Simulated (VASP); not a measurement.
Runs of VASP 6.6.1 on CdO. The structure is that of space group Fm-3m (No. 225), or close to it. The cells are those of the table. 

| task | cell | k mesh | smearing | gap on the mesh (eV) | pressure (GPa) |
| --- | --- | --- | --- | --- | --- |
| relaxation of cell and atoms | relaxed to 150 GPa from a = 2.890 Å, angles 60.0°, 2 atoms | 14 × 14 × 14 | gaussian 0.01 eV | (a) | 150.0 |
| single point | a = 2.890 Å, angles 60.0°, 2 atoms | 14 × 14 × 14 | gaussian 0.01 eV | 0.54 | 151.3 |
| single point | a = 3.277 Å, angles 60.0°, 2 atoms | 14 × 14 × 14 | gaussian 0.1 eV | none | 0.2 |
| single point | a = 3.012 Å, angles 60.0°, 2 atoms | 16 × 16 × 16 | gaussian 0.1 eV | (b) | 75.8 |

Alike in all rows: level LDA; potentials or basis VASP PAW LDA potentials, release 64 (Cd_sv_GW, O); no spin polarisation; cutoff (eV) 700.

Question: Estimate the missing entries.

Answer: (a) 0.53; (b) 0.18.

Caveats: semilocal functionals underestimate gaps, and a narrow one can read as zero; the cell stands under pressure (at least some runs); the cell is relaxed towards a set pressure, so the run minimises the enthalpy, not the energy (at least some runs).

A k mesh can miss the band edges, and the runs leave out spin-orbit coupling on Cd.

A gap of «none» marks levels without a gap at the run's occupations.

Wall times with 2 atoms in the input: LDA single point (3 runs), 56 to 97 s each; LDA cell relaxation, 2.1 min. They ran on one MPI rank of AMD EPYC 7R13 (Zen 3) or Intel Xeon Platinum 8259CL (Skylake/Cascade Lake). Launch command: `mpirun -np 1 vasp_std > vasp.out`. Each time covers all that its run computed. The hosts were shared with other jobs.
